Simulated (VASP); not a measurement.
# La (P6_3/mmc) in VASP: notebook, part 2 of 2

VASP 6.6.1.

## (3) Single point, PBEsol

This run uses another cell than the first one, of 35.00 Å³/atom.

File INCAR:

```
ALGO = All
EDIFF = 1E-6
ENCUT = 500
GGA = PS
GGA_COMPAT = False
ISEARCH = 1
ISIF = 2
ISMEAR = 0
KPAR = 4
LASPH = True
LCHARG = True
LMAXMIX = 6
LREAL = False
LVHAR = True
LWAVE = False
NBANDS = 30
NELM = 300
PREC = Accurate
SIGMA = 0.15
```

File KPOINTS:

```
k-points
0
Gamma
  12 12 4
```

File POSCAR:

```
La
1.0
    3.8077000000      0.0000000000      0.0000000000
   -1.9038500000      3.2975649300      0.0000000000
    0.0000000000      0.0000000000     11.1487000000
La
4
Direct
    0.0000000000      0.0000000000      0.0000000000
    0.0000000000      0.0000000000      0.5000000000
    0.3333333333      0.6666666667      0.2500000000
    0.6666666667      0.3333333333      0.7500000000
```

Potentials or basis: VASP PAW PBE potentials, release 64 (La).

On the command line:

```console
$ cat potpaw_PBE.64/La/POTCAR > POTCAR
$ mpirun -np 4 vasp_std > vasp.out
```

It took 2 min on 4 MPI ranks of Intel Xeon Platinum 8488C (Sapphire Rapids), shared host; peak memory 0.55 GiB.

Results (log left out):

```
Free energy            : -21.2876 eV
Pressure               : -0.5 GPa
Band gap on the k mesh : zero (bands 22 and 23 overlap by 1.14 eV)
```

Stress tensor (GPa, compression positive):
```
-1.98  0.00  0.00
 0.00 -1.98  0.00
 0.00  0.00  2.56
```

Levels at points of the mesh, in eV from the Fermi level:
| k point | band 20 | band 21 | band 22 | band 23 | band 24 | band 25 |
| --- | --- | --- | --- | --- | --- | --- |
| (0.00, 0.00, 0.00) | -1.70 | 0.67 | 0.90 | 0.92 | 0.92 | 0.92 |
| (0.50, 0.00, 0.00) | -1.00 | -0.44 | -0.07 | 0.09 | 0.70 | 0.74 |
| (0.00, 0.00, 0.50) | -1.78 | 0.99 | 0.99 | 1.05 | 1.05 | 1.06 |
| (0.50, 0.00, 0.50) | -1.35 | -1.01 | -1.01 | 1.03 | 1.03 | 1.06 |

Caveat: the PAW data sets were made with another functional, which shifts forces and pressure a little; spin-orbit coupling is left out, which moves the levels of the heavy elements.

## (4) Single point, PBEsol+U

This run uses another cell than the first one, of 29.91 Å³/atom.

File INCAR:

```
  PREC = Accurate
  ENCUT = 500
  EDIFF = 1E-6
  ISMEAR = 0
  SIGMA = 0.15
  LREAL = False
  LASPH = True
  NELM = 200
  ALGO = Normal
  ISIF = 2
  LWAVE = False
  LCHARG = False
  LMAXMIX = 6
  LDAU = True
  LDAUTYPE = 2
  LDAUL = 3
  LDAUU = 8
  LDAUJ = 0
  LDAUPRINT = 1
  GGA = PS
  NBANDS = 30
  GGA_COMPAT = False
```

File KPOINTS:

```
regular mesh
0
Gamma
  12 12 4
```

File POSCAR:

```
La
1.0
    3.6612629057      0.0000000000      0.0000000000
   -1.8306314528      3.1707466863      0.0000000000
    0.0000000000      0.0000000000     10.3055000000
La
4
Direct
    0.0000000000      0.0000000000      0.0000000000
    0.0000000000      0.0000000000      0.5000000000
    0.3333333333      0.6666666667      0.2500000000
    0.6666666667      0.3333333333      0.7500000000
```

On the command line:

```console
$ cat potpaw_PBE.64/La/POTCAR > POTCAR
$ mpirun -np 1 vasp_std > vasp.out
```

It took 4.3 min on 1 thread of Intel Xeon 8481C, shared host; peak memory 0.35 GiB.

The run converged. Its results:

```
Free energy            : -19.7601 eV
Pressure               : 9.4 GPa
Band gap on the k mesh : zero (bands 22 and 23 overlap by 1.06 eV)
```

Stress tensor (GPa, compression positive):
```
 6.27  0.00  0.00
 0.00  6.27  0.00
 0.00  0.00 15.70
```

Levels at points of the mesh, in eV from the Fermi level:
```
           k point  band 19  band 20  band 21  band 22  band 23  band 24  band 25  band 26
(0.00, 0.00, 0.00)    -1.67    -1.64     0.47     0.47     0.49     0.49     1.55     1.55
(0.50, 0.00, 0.00)    -1.99    -1.22    -0.55     0.11     0.26     0.34     1.36     1.75
(0.00, 0.00, 0.50)    -2.20    -2.20     0.81     0.81     0.81     0.81     0.98     0.98
(0.50, 0.00, 0.50)    -1.54    -1.54    -1.19    -1.19     0.91     0.91     1.62     1.62
```

Eigenvalues of the final occupation matrices:
| site | spin | trace | eigenvalues |
| --- | --- | --- | --- |
| site 1 f | 1 | 0.02 | 0.00 0.00 0.00 0.00 0.00 0.00 0.01 |
| site 1 f | 2 | 0.02 | 0.00 0.00 0.00 0.00 0.00 0.00 0.01 |
| site 2 f | 1 | 0.02 | 0.00 0.00 0.00 0.00 0.00 0.00 0.01 |
| site 2 f | 2 | 0.02 | 0.00 0.00 0.00 0.00 0.00 0.00 0.01 |
| site 3 f | 1 | 0.02 | 0.00 0.00 0.00 0.00 0.00 0.00 0.00 |
| site 3 f | 2 | 0.02 | 0.00 0.00 0.00 0.00 0.00 0.00 0.00 |
| site 4 f | 1 | 0.02 | 0.00 0.00 0.00 0.00 0.00 0.00 0.00 |
| site 4 f | 2 | 0.02 | 0.00 0.00 0.00 0.00 0.00 0.00 0.00 |

Caveat: the stress differs along the axes, from 6 to 16 GPa; the PAW data sets were made with another functional, which shifts forces and pressure a little; spin-orbit coupling is left out, which moves the levels of the heavy elements; U without spin polarisation on a metal has little footing; the U is typed as a test and isn't derived for this compound.

## (5) Single point, PBEsol

This run uses another cell than the first one, of 29.07 Å³/atom.

File INCAR:

```
  PREC = Accurate
  ENCUT = 520
  EDIFF = 1E-6
  ISMEAR = 0
  SIGMA = 0.15
  LREAL = False
  LASPH = True
  NELM = 100
  ALGO = Fast
  ISIF = 2
  LWAVE = False
  LCHARG = False
  GGA = PS
  NBANDS = 30
```

File KPOINTS:

```
Automatic mesh
0
Gamma
  12 12 4
```

File POSCAR:

```
La
1.0
    3.5148000000      0.0000000000      0.0000000000
   -1.7574000000      3.0439060892      0.0000000000
    0.0000000000      0.0000000000     10.8677000000
La
4
Direct
    0.0000000000      0.0000000000      0.0000000000
    0.0000000000      0.0000000000      0.5000000000
    0.3333333333      0.6666666667      0.2500000000
    0.6666666667      0.3333333333      0.7500000000
```

Potentials or basis: VASP PAW PBE potentials, release 64 (La).

On the command line:

```console
$ cat potpaw_PBE.64/La/POTCAR > POTCAR
$ mpirun -np 1 vasp_std > vasp.out
```

OUTCAR:

```text
PREC = Accurate
   ENCUT = 520
   EDIFF = 1E-6
   ISMEAR = 0
   LREAL = False
   LASPH = True
   NELM = 100
   ISIF = 2
   GGA = PS

 ion  position               nearest neighbor table
   1  0.000  0.000  0.000-   3 3.39   4 3.39   3 3.39   4 3.39   4 3.39   3 3.39
   2  0.000  0.000  0.500-   3 3.39   4 3.39   3 3.39   4 3.39   4 3.39   3 3.39
   3  0.333  0.667  0.250-   1 3.39   2 3.39   1 3.39   2 3.39   1 3.39   2 3.39
   4  0.667  0.333  0.750-   1 3.39   2 3.39   1 3.39   2 3.39   1 3.39   2 3.39

  LATTYP: Found a hexagonal cell.
 ALAT       =     3.5148000000
[... 988 lines left out ...]

 [... further k-points ...]
[... 5 lines left out ...]
  --------------------------------------------------------------------------------------
  -------------------------------------------------------------------------------------
  Total        3.1827073      3.1827073      5.4279807      0.0000000      0.0000000      0.0000000
  in kB       43.8568841     43.8568841     74.7961715      0.0000000      0.0000000      0.0000000
  external PRESSURE =      54.1699799 kB  Pullay stress =       0.0000000 kB

 VOLUME and BASIS-vectors are now :
 -----------------------------------------------------------------------------
  energy-cutoff  :      520.00
  volume of cell :      116.27
      direct lattice vectors                 reciprocal lattice vectors
     3.514800000  0.000000000  0.000000000     0.284511210  0.164262624  0.000000000
    -1.757400000  3.043906089  0.000000000     0.000000000  0.328525247  0.000000000
     0.000000000  0.000000000 10.867700000     0.000000000  0.000000000  0.092015790

 POSITION                                       TOTAL-FORCE (eV/Angst)
 -----------------------------------------------------------------------------------
      0.00000      0.00000      0.00000         0.000000      0.000000     -0.000000
      0.00000      0.00000      5.43385         0.000000      0.000000     -0.000000
     -0.00000      2.02927      2.71692        -0.000000      0.000000     -0.000000
      1.75740      1.01464      8.15077        -0.000000     -0.000000      0.000000
 -----------------------------------------------------------------------------------
    total drift:                                0.000000     -0.000000      0.000000

  FREE ENERGIE OF THE ION-ELECTRON SYSTEM (eV)
  ---------------------------------------------------
  free  energy   TOTEN  =       -21.0873524729 eV

  energy  without entropy=      -21.0273526650  energy(sigma->0) =      -21.05735257
```

stdout:

```text
POSCAR found type information on POSCAR La
 POSCAR found :  1 types and       4 ions
 scaLAPACK will be used
 -----------------------------------------------------------------------------
|                                                                             |
|                                                                             |
|     You enforced a specific xc type in the INCAR file but a different       |
[... 28 lines left out ...]
WARNING in EDDRMM: call to ZHEGV failed, returncode =   8  4      2
WARNING in EDDRMM: call to ZHEGV failed, returncode =   8  4      4
WARNING in EDDRMM: call to ZHEGV failed, returncode =   8  4      4
WARNING in EDDRMM: call to ZHEGV failed, returncode =   8  4      4
WARNING in EDDRMM: call to ZHEGV failed, returncode =   8  4      2
WARNING in EDDRMM: call to ZHEGV failed, returncode =   8  4      1
WARNING in EDDRMM: call to ZHEGV failed, returncode =   6  3     20
```

Run time: 14 min. Hardware: 1 thread of Intel Xeon 6975P-C (Granite Rapids), shared host; peak memory 0.37 GiB.

What came out:

| Quantity | Value |
| --- | --- |
| Free energy | -21.0874 eV |
| Pressure | 5.4 GPa |
| Band gap on the k mesh | zero (bands 22 and 23 overlap by 1.24 eV) |

Caveat: the cell stands under pressure; the PAW data sets were made with another functional, which shifts forces and pressure a little; spin-orbit coupling is left out, which moves the levels of the heavy elements.

## (6) Overview

| level | U | cell | cutoff (eV) | second try | gap on the mesh (eV) | pressure (GPa) |
| --- | --- | --- | --- | --- | --- | --- |
| PBEsol | - | a = 3.808, b = 3.808, c = 12.554 Å, angles 90.0, 90.0, 120.0°, 4 atoms | 520 | - | none | -3.1 |
| PBEsol | - | a = 3.808, b = 3.808, c = 11.149 Å, angles 90.0, 90.0, 120.0°, 4 atoms | 500 | not_converged | none | -0.5 |
| PBEsol+U | La f U = 8.0 eV | a = 3.661, b = 3.661, c = 10.306 Å, angles 90.0, 90.0, 120.0°, 4 atoms | 500 | - | none | 9.4 |
| PBEsol | - | a = 3.515, b = 3.515, c = 10.868 Å, angles 90.0, 90.0, 120.0°, 4 atoms | 520 | - | none | 5.4 |

Alike in all rows: task single point; potentials or basis VASP PAW PBE potentials, release 64 (La); no spin polarisation; k mesh 12 × 12 × 4; smearing gaussian 0.15 eV.

Caveats: the PAW data sets were made with another functional, which shifts forces and pressure a little; spin-orbit coupling is left out, which moves the levels of the heavy elements; the cell stands under tension (at least some runs); the stress differs along the axes, from 6 to 16 GPa (at least some runs); U without spin polarisation on a metal has little footing (at least some runs); the U is typed as a test and isn't derived for this compound (at least some runs); the cell stands under pressure (at least some runs).

Total energies depend on the potentials used, so only differences within one code and one set of settings carry meaning.
